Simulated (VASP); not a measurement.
# CdS (P-1) in VASP: single point with PBE

Aim: the single point of CdS with PBE.

Everything below comes from runs of VASP 6.6.1. Logs are shortened: lines on timing, memory, paths and dates and some standing lists are left out, and cuts for length are marked.

## 1. The cell of the first run

The typed cell holds 2 atoms: a = 3.886 Å, b = 3.907 Å, c = 3.907 Å, α = 60.04°, β = 59.85°, γ = 60.02°.

## 2. Single point, PBE, collinear spin

INCAR reads:

```
PREC = Accurate
ENCUT = 630
EDIFF = 1E-6
ISMEAR = 0
SIGMA = 0.1
LREAL = False
LASPH = True
NELM = 200
ALGO = Normal
ISIF = 2
LWAVE = False
LCHARG = True
ISPIN = 2
MAGMOM = 0 -1
LORBIT = 11
GGA = PE
LELF = True
LVHAR = True
NBANDS = 24
GGA_COMPAT = False
```

KPOINTS reads:

```
Automatic mesh
0
Gamma
  1 1 1
```

POSCAR reads:

```
CdS
1.0
    0.0098851442      2.7512244102      2.7441336323
    2.7658773062     -0.0050306849      2.7590494614
    2.7622797519      2.7625426851     -0.0014331307
Cd S
1 1
Direct
    0.0000000000      0.0000000000      0.0000000000
    0.5000000000      0.5000000000      0.5000000000
```

Potentials or basis: VASP PAW PBE potentials, release 64 (Cd_sv_GW, S).

On the command line:

```sh
cat potpaw_PBE.64/Cd_sv_GW/POTCAR potpaw_PBE.64/S/POTCAR > POTCAR
mpirun -np 1 vasp_gam > vasp.out
```

OUTCAR:

```text
PREC = Accurate
   ENCUT = 630
   EDIFF = 1E-6
   ISMEAR = 0
   LREAL = False
   LASPH = True
   NELM = 200
   ISIF = 2
   ISPIN = 2
   LORBIT = 11
   GGA = PE

 ion  position               nearest neighbor table
   1  0.000  0.000  0.000-
   2  0.500  0.500  0.500-

  LATTYP: Found a triclinic cell.
 ALAT       =     6.7321663729
 B/A-ratio  =     0.5789779609
 C/A-ratio  =     0.5802945829
 COS(alpha) =     0.0000966942
 COS(beta)  =     0.2899306881
 COS(gamma) =     0.8653638413

  Lattice vectors:

 A1 = (   2.7461070178,  -5.5074795053,  -2.7292178032)
 A2 = (   2.7559921620,  -2.7562550951,   0.0149158291)
 A3 = (  -2.7622797519,  -2.7625426851,   0.0014331307)

Analysis of symmetry for initial positions (statically):
=====================================================================
 Subroutine PRICEL returns:
 Original cell was already a primitive cell.

 Routine SETGRP: Setting up the symmetry group for a
 triclinic supercell.

 Subroutine GETGRP returns: Found  2 space group operations
 (whereof  2 operations were pure point group operations)
 out of a pool of  2 trial point group operations.

The static configuration has the point symmetry S_2 .

Analysis of symmetry for dynamics (positions and initial velocities):
=====================================================================
 Subroutine PRICEL returns:
 Original cell was already a primitive cell.

 Routine SETGRP: Setting up the symmetry group for a
 triclinic supercell.

 Subroutine GETGRP returns: Found  2 space group operations
 (whereof  2 operations were pure point group operations)
 out of a pool of  2 trial point group operations.

The dynamic configuration has the point symmetry S_2 .

Analysis of structural, dynamic, and magnetic symmetry:
=====================================================================
 Subroutine PRICEL returns:
 Original cell was already a primitive cell.

 Routine SETGRP: Setting up the symmetry group for a
 triclinic supercell.

 Subroutine GETGRP returns: Found  2 space group operations
 (whereof  2 operations were pure point group operations)
 out of a pool of  2 trial point group operations.

The overall configuration has the point symmetry S_2 .

 Subroutine INISYM returns: Found  2 space group operations
 (whereof  2 operations are pure point group operations),
 and found     1 'primitive' translations

----------------------------------------------------------------------------------------

                                     Primitive cell

  volume of cell :      41.9090

  direct lattice vectors                    reciprocal lattice vectors
     0.009885144  2.751224410  2.744133632    -0.181869734  0.181947179  0.182651560
     2.765877306 -0.005030685  2.759049461     0.180980772 -0.180869812  0.180685232
     2.762279752  2.762542685 -0.001433131     0.181454177  0.180454255 -0.181574194

  length of vectors
     3.885820745  3.906719405  3.906639677     0.315504308  0.313233270  0.313781045

  position of ions in fractional coordinates (direct lattice)
     0.000000000  0.000000000  0.000000000
     0.500000000  0.500000000  0.500000000

  ion indices of the primitive-cell ions
   primitive index   ion index
                 1           1
                 2           2

----------------------------------------------------------------------------------------

 KPOINTS: Automatic mesh

Automatic generation of k-mesh.
 Grid dimensions read from file:
 generate k-points for:    1    1    1

 Generating k-lattice:

  Cartesian coordinates                     Fractional coordinates (reciprocal lattice)
    -0.181869734  0.181947179  0.182651560     1.000000000  0.000000000  0.000000000
     0.180980772 -0.180869812  0.180685232    -0.000000000  1.000000000 -0.000000000
     0.181454177  0.180454255 -0.181574194     0.000000000  0.000000000  1.000000000

  Length of vectors
     0.315504308  0.313233270  0.313781045

  Shift w.r.t. Gamma in fractional coordinates (k-lattice)
     0.000000000  0.000000000  0.000000000

 Subroutine IBZKPT returns following result:
 ===========================================

 Found      1 irreducible k-points:

 Following reciprocal coordinates:
            Coordinates               Weight
  0.000000  0.000000  0.000000      1.000000
   k-points           NKPTS =      1   k-points in BZ     NKDIM =      1   number of bands    NBANDS=     24
   number of dos      NEDOS =    301   number of ions     NIONS =      2
   total plane-waves  NPLWV =  32768
   dimension x,y,z NGX =    32 NGY =   32 NGZ =   32
   dimension x,y,z NGXF=    64 NGYF=   64 NGZF=   64
   ions per type =               1   1
   NGX,Y,Z   is equivalent  to a cutoff of  13.69, 13.62, 13.62 a.u.
   NGXF,Y,Z  is equivalent  to a cutoff of  27.38, 27.23, 27.24 a.u.
 SYSTEM =  unknown system
   PREC   = accura    normal or accurate (medium, high low for compatibility)
   ISTART =      0    job   : 0-new  1-cont  2-samecut
   ICHARG =      2    charge: 1-file 2-atom 10-const
   ISPIN  =      2    spin polarized calculation?
   LNONCOLLINEAR =      F non collinear calculations
   LSORBIT =      F    spin-orbit coupling
   LASPH  =      T    aspherical Exc in radial PAW
   ENCUT  =  630.0 eV  46.30 Ry    6.80 a.u.   7.95  8.00  8.00*2*pi/ulx,y,z
   NELM   =    200;   NELMIN=  2; NELMDL= -5     # of ELM steps
   EDIFF  = 0.1E-05   stopping-criterion for ELM
   LREAL  =      F    real-space projection
   EDIFFG = 0.1E-04   stopping-criterion for IOM
   NSW    =      0    number of steps for IOM
   IBRION =     -1    ionic relax: 0-MD 1-quasi-New 2-CG
   NFREE  =      0    steps in history (QN), initial steepest desc. (CG)
   ISIF   =      2    stress and relaxation
   ISYM   =      2    0-nonsym 1-usesym 2-fastsym
   POTIM  = 0.5000    time-step for ionic-motion
   TEBEG  =    0.0;   TEEND  =   0.0 temperature during run
   PSTRESS=    0.0 pullay stress
   NELECT =      26.0000    total number of electrons
   NUPDOWN=      -1.0000    fix difference up-down
   EMIN   =  10.00;   EMAX   =-10.00  energy-range for DOS
   EFERMI =   0.00;   METHOD = LEGACY
   ISMEAR =     0;   SIGMA  =   0.10  broadening in eV -4-tet -1-fermi 0-gaus
   EFERMI_NEDOS =   21; number of points for ismear=-14 and -15
   IALGO  =     38    algorithm
   IMIX   =      4    mixing-type and parameters
     AMIX     =   0.40;   BMIX     =  1.00
     AMIX_MAG =   1.60;   BMIX_MAG =  1.00
  volume/ion in A,a.u.               =      20.95       141.41
  Fermi-wavevector in a.u.,A,eV,Ry     =   1.396251  2.638531 26.524775  1.949516
  Thomas-Fermi vector in A             =   2.519623
   LORBIT       =     11    0 simple, 1 ext, 2 COOP (PROOUT), +10 PAW based schemes
   GGA     = PE    functional components
   LHFCALC =     F    Hartree Fock is set to
   AEXX    =    0.0000 exact exchange contribution
   IVDW    =     0    specifies the selected vdW correction
   LEPSILON=     F    determine dielectric tensor
   LRPA    =     F    only Hartree local field effects (RPA)
 spin polarized calculation
 Gauss-broadening in eV      SIGMA  =   0.10
  energy-cutoff  :      630.00
  volume of cell :       41.91
 maximum number of plane-waves:       730
 NGX is ok and might be reduce to    30

 number of electron      25.9999993 magnetization       0.0001373

 number of electron      25.9999993 magnetization      -0.0004080

 Free energy of the ion-electron system (eV)
  ---------------------------------------------------
  ext. energy  EPLUGINS =         0.00000000
  ---------------------------------------------------
  free energy    TOTEN  =         1.52500814 eV

  energy without entropy =        1.52500910  energy(sigma->0) =        1.52500862

 E-fermi :   5.6611     XC(G=0):  -9.9535

 val. band max:        5.3190485120   @ k =   0.0000   0.0000   0.0000
 cond. band min:       6.0026268641   @ k =   0.0000   0.0000   0.0000
 fundamental gap:      0.6835783522
 Fermi energy:         5.6610751016

 spin component 1

 k-point     1 :       0.0000    0.0000    0.0000
  band No.  band energies     occupation
      1     -98.6476      1.00000
      2     -59.6678      1.00000
      3     -59.6653      1.00000
      4     -59.6620      1.00000
      5      -6.6781      1.00000
      6      -4.3494      1.00000
      7      -4.3493      1.00000
      8      -4.3479      1.00000
      9      -4.3011      1.00000
     10      -4.2981      1.00000
     11       5.2432      1.00000
     12       5.2733      1.00000
     13       5.3190      1.00000
     14       6.0029      0.00000
     15      14.3584      0.00000
     16      14.3832      0.00000
     17      14.4669      0.00000
     18      15.6698      0.00000
     19      15.6720      0.00000
     20      15.7474      0.00000
     21      16.3842      0.00000
     22      17.3523      0.00000
     23      17.3977      0.00000
     24      22.2228      0.00000
 Fermi energy:         5.6610751016

 spin component 2

 k-point     1 :       0.0000    0.0000    0.0000
  band No.  band energies     occupation
      1     -98.6476      1.00000
      2     -59.6678      1.00000
      3     -59.6653      1.00000
      4     -59.6620      1.00000
      5      -6.6783      1.00000
      6      -4.3495      1.00000
      7      -4.3494      1.00000
      8      -4.3479      1.00000
      9      -4.3011      1.00000
     10      -4.2982      1.00000
     11       5.2430      1.00000
     12       5.2731      1.00000
     13       5.3188      1.00000
     14       6.0026      0.00000
     15      14.3583      0.00000
     16      14.3831      0.00000
     17      14.4668      0.00000
     18      15.6696      0.00000
     19      15.6718      0.00000
     20      15.7471      0.00000
     21      16.3843      0.00000
     22      17.3521      0.00000
     23      17.3975      0.00000
     24      22.2229      0.00000

------------------------ aborting loop because EDIFF is reached ----------------------------------------

  FORCE on cell =-STRESS in cart. coord.  units (eV):
  Direction    XX          YY          ZZ          XY          YZ          ZX
  --------------------------------------------------------------------------------------
  -------------------------------------------------------------------------------------
  Total        1.3832619      1.3851278      1.3498947     -0.0157261      0.0451257     -0.0372738
  in kB       52.8819364     52.9532691     51.6063136     -0.6012051      1.7251493     -1.4249736
  external PRESSURE =      52.4805064 kB  Pullay stress =       0.0000000 kB

 VOLUME and BASIS-vectors are now :
 -----------------------------------------------------------------------------
  energy-cutoff  :      630.00
  volume of cell :       41.91
      direct lattice vectors                 reciprocal lattice vectors
     0.009885144  2.751224410  2.744133632    -0.181869734  0.181947179  0.182651560
     2.765877306 -0.005030685  2.759049461     0.180980772 -0.180869812  0.180685232
     2.762279752  2.762542685 -0.001433131     0.181454177  0.180454255 -0.181574194

 POSITION                                       TOTAL-FORCE (eV/Angst)
 -----------------------------------------------------------------------------------
      0.00000      0.00000      0.00000         0.000000      0.000000      0.000000
      2.76902      2.75437      2.75087        -0.000000     -0.000000     -0.000000
 -----------------------------------------------------------------------------------
    total drift:                                0.000000     -0.000000     -0.000000

  FREE ENERGIE OF THE ION-ELECTRON SYSTEM (eV)
  ---------------------------------------------------
  free  energy   TOTEN  =         1.5250081356 eV

  energy  without entropy=        1.5250090992  energy(sigma->0) =        1.52500862

 total charge

# of ion       s       p       d       f       tot
--------------------------------------------------
    1        2.096   6.191   9.142   0.031  17.460
    2        0.947   3.028   0.000   0.000   3.975
--------------------------------------------------
tot          3.043   9.219   9.142   0.031  21.436

 magnetization (x)

# of ion       s       p       d       f       tot
--------------------------------------------------
    1        0.000  -0.000   0.000   0.000   0.000
    2       -0.000  -0.000   0.000   0.000  -0.000
--------------------------------------------------
tot         -0.000  -0.000   0.000   0.000  -0.000
```

Run time: 10 s. Hardware: 1 thread of AMD EPYC 7R13 (Zen 3), shared host; peak memory 0.17 GiB.

Results:

```
Free energy                                           : 1.5250 eV
Pressure                                              : 5.2 GPa
Net moment                                            : 0.00 μB per cell
Valence electrons inside the program's atomic spheres : Cd 17.46; S 3.98
```

Caveat: the k points lie up to 1.98 Å⁻¹ apart, too coarse for converged energies, forces and pressures.
